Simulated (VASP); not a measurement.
Runs of VASP 6.6.1 on TaN. The structure is that of space group Fm-3m (No. 225), or close to it. The cells are those of the table. 

| task | cell | k mesh | gap on the mesh (eV) | pressure (GPa) | relaxed volume (Å³/atom) |
| --- | --- | --- | --- | --- | --- |
| single point | a = 3.101 Å, angles 60.0°, 2 atoms | 8 × 8 × 8 | none | 0.8 | - |
| single point | a = 3.127 Å, angles 60.0°, 2 atoms | 8 × 8 × 8 | none | (a) | - |
| relaxation of cell and atoms | relaxed from a = 3.101 Å, angles 60.0°, 2 atoms | 16 × 16 × 16 | none | 0.0 | 10.56 |
| single point | a = 3.100 Å, angles 60.0°, 2 atoms | 16 × 16 × 16 | none | 1.0 | - |
| relaxation of cell and atoms | relaxed from a = 3.127 Å, angles 60.0°, 2 atoms | 8 × 8 × 8 | none | -0.1 | (b) |

Alike in all rows: level PBE+D3(BJ); potentials or basis VASP PAW PBE potentials, release 64 (Ta_pv, N); no spin polarisation; cutoff (eV) 600; smearing gaussian 0.1 eV.

Q: Estimate the missing entries.

A: (a) -7.6; (b) 10.57.

Caveats: spin-orbit coupling is left out, which moves the levels of the heavy elements; the highest band is partly filled, so the run has too few bands (at least some runs); the cell stands under tension (at least some runs).

A k mesh can miss the band edges, and the runs leave out spin-orbit coupling on Ta.

A gap of «none» marks levels without a gap at the run's occupations.

Wall time of the runs with 2 atoms in the input: PBE+D3(BJ) single point (3 runs), 9.9 to 35 s each; PBE+D3(BJ) cell relaxation (2 runs), 29 to 66 s each. They ran on one MPI rank of Intel Xeon (Emerald Rapids) or Intel Xeon 8481C. Launch command: `mpirun -np 1 vasp_std > vasp.out`. Each time covers all that its run computed. The hosts were shared with other jobs.
